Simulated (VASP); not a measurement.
A run of VASP 6.6.1 is set up as follows.

The input INCAR:

```
ALGO = Normal
EDIFF = 1E-6
ENCUT = 600
GGA = PE
GGA_COMPAT = F
ISIF = 2
ISMEAR = 0
LASPH = T
LCHARG = F
LREAL = F
LWAVE = F
NBANDS = 21
NELM = 120
PREC = Accurate
SIGMA = 0.01
```

Contents of KPOINTS:

```
k-points
0
Gamma
  8 8 4
```

POSCAR

```
BeCdO2
1.0
    3.0757249241      0.0000000000      0.0000000000
    0.0000000000      3.0757249241      0.0000000000
    0.0000000000      0.0000000000      4.9467759254
Be O Cd
1 2 1
Direct
    0.0000000000      0.0000000000      0.0000000000
    0.0000000000      0.5000000000      0.1718849117
    0.5000000000      0.0000000000      0.8281150883
    0.5000000000      0.5000000000      0.5000000000
```

Potentials or basis: VASP PAW PBE potentials, release 64 (Be, O, Cd).

Run with:

```bash
$ cat potpaw_PBE.64/Be/POTCAR potpaw_PBE.64/O/POTCAR potpaw_PBE.64/Cd/POTCAR > POTCAR
$ mpirun -np 1 vasp_std > vasp.out
```

(1) Predict the largest force.

(2) Predict the pressure.

(3) Estimate the band gap on the k mesh.

Results:

(1) 0.038 eV/Å.

(2) -6.6 GPa.

(3) 0.80 eV.

Caveat: the cell stands under tension.

Run time: the PBE single point behind this (4 atoms in its input) took 64 s of wall time on one MPI rank of Intel Xeon 8481C. The host was shared with other jobs.
